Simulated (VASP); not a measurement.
## Se: single point with r2SCAN+rVV10

Crystal: Se.

```xyz
1
Lattice="1.9250 1.1114 0.8817 -1.9250 1.1114 0.8817 0.0000 -2.2228 0.8817" Properties=species:S:1:pos:R:3 pbc="T T T"
Se    0.0000    0.0000    0.0000
```

```json
{"Program": "VASP 6.6.1", "Task": "single point", "Functional": "r2SCAN", "Dispersion": "rVV10", "Potentials or basis": "VASP PAW PBE potentials, release 64 (Se)", "Cutoff": "550 eV", "k mesh": "9 × 9 × 9", "Occupations": "gaussian, width 0.1 eV", "Spin": "no spin polarisation"}
```

| Item | Value |
| --- | --- |
| Pressure | 160.1 GPa |
| Band gap on the k mesh | zero (bands 3 and 4 overlap by 15.21 eV) |

Stress tensor (GPa, compression positive):
```
157.58   0.00   0.00
  0.00 157.58   0.00
  0.00   0.00 165.15
```

Levels at points of the mesh, in eV from the Fermi level:
```
           k point  band 1  band 2  band 3  band 4  band 5  band 6
(0.00, 0.00, 0.00)  -24.60    5.77    8.24    8.24   12.92   12.92
```

Wall time 22 s on 1 thread of Intel Xeon 8481C (shared host), peak memory 0.17 GiB.

Caveat: the stress differs along the axes, from 158 to 165 GPa; the PAW data sets were made with another functional, which shifts forces and pressure a little.
